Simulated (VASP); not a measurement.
# Al4BSbP2 (P-42m) in VASP: single point with PBE

Aim: the single point of Al4BSbP2 with PBE.

Program: VASP 6.6.1. These are calculated values, not measurements. Logs are shortened: lines on timing, memory, paths and dates and some standing lists are left out, and cuts for length are marked.

## Step 1: The cell of the first run

Symmetry: P-42m, No. 111, tetragonal system. Conventional cell: a = 5.405 Å, b = 5.405 Å, c = 5.767 Å, α = 90.00°, β = 90.00°, γ = 90.00°. Al (site symmetry m) has 1 B at 2.17 Å and 2 P at 2.40 Å and 1 Sb at 2.66 Å within 2.9 Å. Within 2.9 Å of B (site symmetry -42m) lie 4 Al at 2.17 Å. Sb (site symmetry -42m) has 4 Al at 2.66 Å within 3.5 Å. Within 3.2 Å of P (site symmetry 222) lie 4 Al at 2.40 Å.

## Step 2: Single point, PBE

INCAR

```
ALGO = Normal
EDIFF = 1E-6
ENCUT = 500
GGA = PE
GGA_COMPAT = F
ISIF = 2
ISMEAR = 0
LASPH = T
LCHARG = F
LREAL = F
LWAVE = F
NBANDS = 25
NELM = 120
PREC = Accurate
SIGMA = 0.1
```

KPOINTS

```
k-points
0
Gamma
  4 4 4
```

POSCAR

```
Al4BSbP2
1.0
    5.4054754989      0.0000000000      0.0000000000
    0.0000000000      5.4054754989      0.0000000000
    0.0000000000      0.0000000000      5.7674719696
Al B Sb P
4 1 1 2
Direct
    0.2091269172      0.7908730828      0.7457103317
    0.7908730828      0.2091269172      0.7457103317
    0.7908730828      0.7908730828      0.2542896683
    0.2091269172      0.2091269172      0.2542896683
    0.0000000000      0.0000000000      0.0000000000
    0.5000000000      0.5000000000      0.0000000000
    0.0000000000      0.5000000000      0.5000000000
    0.5000000000      0.0000000000      0.5000000000
```

Potentials or basis: VASP PAW PBE potentials, release 64 (Al, B, Sb, P).

Command:

```
$ cat potpaw_PBE.64/Al/POTCAR potpaw_PBE.64/B/POTCAR potpaw_PBE.64/Sb/POTCAR potpaw_PBE.64/P/POTCAR > POTCAR
$ mpirun -np 1 vasp_std > vasp.out
```

OUTCAR:

```text
EDIFF = 1E-6
   ENCUT = 500
   GGA = PE
   ISIF = 2
   ISMEAR = 0
   LASPH = T
   LREAL = F
   NELM = 120
   PREC = Accurate

 ion  position               nearest neighbor table
   1  0.209  0.791  0.746-   5 2.17   7 2.40   8 2.40   6 2.66   2 3.20
   2  0.791  0.209  0.746-   5 2.17   7 2.40   8 2.40   6 2.66   1 3.20
   3  0.791  0.791  0.254-   5 2.17   7 2.40   8 2.40   6 2.66   4 3.20
   4  0.209  0.209  0.254-   5 2.17   7 2.40   8 2.40   6 2.66   3 3.20
   5  0.000  0.000  0.000-   1 2.17   2 2.17   3 2.17   4 2.17
   6  0.500  0.500  0.000-   1 2.66   2 2.66   3 2.66   4 2.66
   7  0.000  0.500  0.500-   1 2.40   2 2.40   3 2.40   4 2.40
   8  0.500  0.000  0.500-   1 2.40   2 2.40   3 2.40   4 2.40

  LATTYP: Found a simple tetragonal cell.
 ALAT       =     5.4054754989
 C/A-ratio  =     1.0669684787

  Lattice vectors:

 A1 = (   5.4054754989,   0.0000000000,   0.0000000000)
 A2 = (   0.0000000000,   5.4054754989,   0.0000000000)
 A3 = (   0.0000000000,   0.0000000000,   5.7674719696)

Analysis of symmetry for initial positions (statically):
=====================================================================
 Subroutine PRICEL returns:
 Original cell was already a primitive cell.

 Routine SETGRP: Setting up the symmetry group for a
 simple tetragonal supercell.

 Subroutine GETGRP returns: Found  8 space group operations
 (whereof  8 operations were pure point group operations)
 out of a pool of 16 trial point group operations.

The static configuration has the point symmetry D_2d.

Analysis of symmetry for dynamics (positions and initial velocities):
=====================================================================
 Subroutine PRICEL returns:
 Original cell was already a primitive cell.

 Routine SETGRP: Setting up the symmetry group for a
 simple tetragonal supercell.

 Subroutine GETGRP returns: Found  8 space group operations
 (whereof  8 operations were pure point group operations)
 out of a pool of 16 trial point group operations.

The dynamic configuration has the point symmetry D_2d.

 Subroutine INISYM returns: Found  8 space group operations
 (whereof  8 operations are pure point group operations),
 and found     1 'primitive' translations

----------------------------------------------------------------------------------------

                                     Primitive cell

  volume of cell :     168.5207
[... 99 lines left out ...]
   NFREE  =      0    steps in history (QN), initial steepest desc. (CG)
   ISIF   =      2    stress and relaxation
   ISYM   =      2    0-nonsym 1-usesym 2-fastsym
   POTIM  = 0.5000    time-step for ionic-motion
   TEBEG  =    0.0;   TEEND  =   0.0 temperature during run
   PSTRESS=    0.0 pullay stress
   NELECT =      30.0000    total number of electrons
   NUPDOWN=      -1.0000    fix difference up-down
   EMIN   =  10.00;   EMAX   =-10.00  energy-range for DOS
   EFERMI =   0.00;   METHOD = LEGACY
   ISMEAR =     0;   SIGMA  =   0.10  broadening in eV -4-tet -1-fermi 0-gaus
   EFERMI_NEDOS =   21; number of points for ismear=-14 and -15
   IALGO  =     38    algorithm
   IMIX   =      4    mixing-type and parameters
     AMIX     =   0.40;   BMIX     =  1.00
     AMIX_MAG =   1.60;   BMIX_MAG =  1.00
  volume/ion in A,a.u.               =      21.07       142.15
  Fermi-wavevector in a.u.,A,eV,Ry     =   0.920939  1.740322 11.539488  0.848128
  Thomas-Fermi vector in A             =   2.046300
   LORBIT       =      0    0 simple, 1 ext, 2 COOP (PROOUT), +10 PAW based schemes
   GGA     = PE    functional components
   LHFCALC =     F    Hartree Fock is set to
   AEXX    =    0.0000 exact exchange contribution
   IVDW    =     0    specifies the selected vdW correction
   LEPSILON=     F    determine dielectric tensor
   LRPA    =     F    only Hartree local field effects (RPA)
 non-spin polarized calculation
 Gauss-broadening in eV      SIGMA  =   0.10
  energy-cutoff  :      500.00
  volume of cell :      168.52
 maximum number of plane-waves:      4308
 NGX is ok and might be reduce to    40

 number of electron      29.9999997 magnetization

 Free energy of the ion-electron system (eV)
  ---------------------------------------------------
  ext. energy  EPLUGINS =         0.00000000
  ---------------------------------------------------
  free energy    TOTEN  =       -36.95824594 eV

  energy without entropy =      -36.92641316  energy(sigma->0) =      -36.94232955

 E-fermi :   4.6048     XC(G=0):  -9.1784

 val. band max:        4.5890822480   @ k =   0.5000   0.2500   0.2500
 cond. band min:       4.6121798170   @ k =   0.5000   0.2500   0.5000
 fundamental gap:      0.0230975691
 Fermi energy:         4.6048355512

 k-point     1 :       0.0000    0.0000    0.0000
  band No.  band energies     occupation
      1      -6.6350      2.00000
      2      -4.7004      2.00000
      3      -4.0670      2.00000
      4      -1.8962      2.00000
      5      -0.8735      2.00000
      6      -0.4697      2.00000
[... 493 lines left out ...]
     24       9.5592      0.00000
     25       9.9261      0.00000

------------------------ aborting loop because EDIFF is reached ----------------------------------------

  FORCE on cell =-STRESS in cart. coord.  units (eV):
  Direction    XX          YY          ZZ          XY          YZ          ZX
  --------------------------------------------------------------------------------------
  -------------------------------------------------------------------------------------
  Total       -0.3973463     -0.3973463      0.4204760      0.0000000     -0.0000000      0.0000000
  in kB       -3.7776908     -3.7776908      3.9975924      0.0000000     -0.0000000      0.0000000
  external PRESSURE =      -1.1859297 kB  Pullay stress =       0.0000000 kB

 VOLUME and BASIS-vectors are now :
 -----------------------------------------------------------------------------
  energy-cutoff  :      500.00
  volume of cell :      168.52
      direct lattice vectors                 reciprocal lattice vectors
     5.405475499  0.000000000  0.000000000     0.184997601  0.000000000  0.000000000
     0.000000000  5.405475499  0.000000000     0.000000000  0.184997601  0.000000000
     0.000000000  0.000000000  5.767471970     0.000000000  0.000000000  0.173386192

 POSITION                                       TOTAL-FORCE (eV/Angst)
 -----------------------------------------------------------------------------------
      1.13043      4.27505      4.30086         0.022267     -0.022267     -0.080114
      4.27505      1.13043      4.30086        -0.022267      0.022267     -0.080114
      4.27505      4.27505      1.46661        -0.022267     -0.022267      0.080114
      1.13043      1.13043      1.46661         0.022267      0.022267      0.080114
      0.00000      0.00000      0.00000        -0.000000     -0.000000      0.000000
      2.70274      2.70274      0.00000        -0.000000     -0.000000      0.000000
      0.00000      2.70274      2.88374        -0.000000     -0.000000     -0.000000
      2.70274      0.00000      2.88374        -0.000000     -0.000000     -0.000000
 -----------------------------------------------------------------------------------
    total drift:                                0.000000      0.000000      0.000000

  FREE ENERGIE OF THE ION-ELECTRON SYSTEM (eV)
  ---------------------------------------------------
  free  energy   TOTEN  =       -36.9582459406 eV

  energy  without entropy=      -36.9264131648  energy(sigma->0) =      -36.94232955
```

OSZICAR:

```text
N       E                     dE             d eps       ncg     rms          rms(c)
DAV:   1     0.724192696600E+02    0.72419E+02   -0.10684E+04   900   0.949E+02
DAV:   2    -0.321586132601E+02   -0.10458E+03   -0.97797E+02  1155   0.140E+02
DAV:   3    -0.392013113890E+02   -0.70427E+01   -0.69664E+01  1178   0.371E+01
DAV:   4    -0.393208223855E+02   -0.11951E+00   -0.11935E+00  1119   0.562E+00
DAV:   5    -0.393234817202E+02   -0.26593E-02   -0.26582E-02  1174   0.884E-01    0.884E+00
DAV:   6    -0.370927114826E+02    0.22308E+01   -0.11586E+01  1041   0.123E+01    0.543E+00
DAV:   7    -0.369660862523E+02    0.12663E+00   -0.18091E+00  1104   0.525E+00    0.295E+00
DAV:   8    -0.369629912012E+02    0.30951E-02   -0.24162E-01  1192   0.190E+00    0.140E+00
DAV:   9    -0.369613081824E+02    0.16830E-02   -0.98563E-02  1220   0.103E+00    0.380E-01
DAV:  10    -0.369578404280E+02    0.34678E-02   -0.20992E-02  1099   0.558E-01    0.135E-01
DAV:  11    -0.369580593848E+02   -0.21896E-03   -0.18934E-03  1139   0.203E-01    0.925E-02
DAV:  12    -0.369582586373E+02   -0.19925E-03   -0.39623E-04  1089   0.832E-02    0.268E-02
DAV:  13    -0.369582442927E+02    0.14345E-04   -0.20922E-04  1205   0.554E-02    0.137E-02
DAV:  14    -0.369582458206E+02   -0.15279E-05   -0.22281E-05  1054   0.220E-02    0.664E-03
DAV:  15    -0.369582459406E+02   -0.12002E-06   -0.27964E-06   963   0.686E-03
   1 F= -.36958246E+02 E0= -.36942330E+02  d E =-.318328E-01
```

Wall time 62 s (1 thread of Intel Xeon 8481C, shared host); peak memory 0.28 GiB.

What came out:

- Free energy: -36.9582 eV
- Pressure: -0.1 GPa
- Largest force: 0.086 eV/Å
- Band gap on the k mesh: zero (bands 15 and 16 overlap by 1.36 eV)

Forces on the atoms (eV/Å):
```
Al   0.022 -0.022 -0.080
Al  -0.022  0.022 -0.080
Al  -0.022 -0.022  0.080
Al   0.022  0.022  0.080
B    0.000  0.000  0.000
Sb   0.000  0.000  0.000
P    0.000  0.000  0.000
P    0.000  0.000  0.000
```

Caveat: spin-orbit coupling is left out, which moves the levels of the heavy elements.

The gap in the log of VASP goes by the Fermi energy; the results here count the filled bands.